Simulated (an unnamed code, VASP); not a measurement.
# Two plane-wave programs on MgSe

```xyz
2
Lattice="0.0000 2.7363 2.5995 2.7363 0.0000 2.5995 2.7363 2.7363 0.0000" Properties=species:S:1:pos:R:3 pbc="T T T"
Mg    0.0000    0.0000    0.0000
Se    2.7363    2.7363    2.5995
```

Change from the starting cell: uniaxial_z strain -5.0%.

Alike in both runs: task single point; functional PBE; k mesh 8 × 8 × 8; occupations fermi-dirac, width 0.02 eV; no spin polarisation.

|  | VASP | unnamed code |
| --- | --- | --- |
| version | VASP 6.6.1 | unnamed code |
| potentials or method | VASP PAW PBE potentials, release 64 (Mg, Se) | plane waves, PAW |
| plane-wave cutoff (eV) | 600 | 420 |
| valence electrons in the cell | 8 | 26 |

```csv
,VASP,unnamed code,unnamed code less VASP
gap on the k mesh at the Fermi level (eV),1.64,1.67,+0.023
pressure (GPa),5.3,5.4,+0.11
"traceless stress, the component that is largest in VASP (GPa)",4.27,4.26,-0.008
```

VASP's potentials hold 8 valence electrons a cell and the unnamed code's 26, so a difference there can come from the potentials and not from the codes.

Run times:

- unnamed code: 1.5 s of wall time on 2 threads of an Arm Neoverse V1, started by `dft run input.yaml --threads 2 --pin off --max-ram 2211MiB --backend cpu --events-out ev --progress --plain --runs-dir out`.

Each time is that of a single run on a shared host, so it is rough. A time includes anything else that the run computed. The unnamed code was a development build. These times show the scale of the cost.
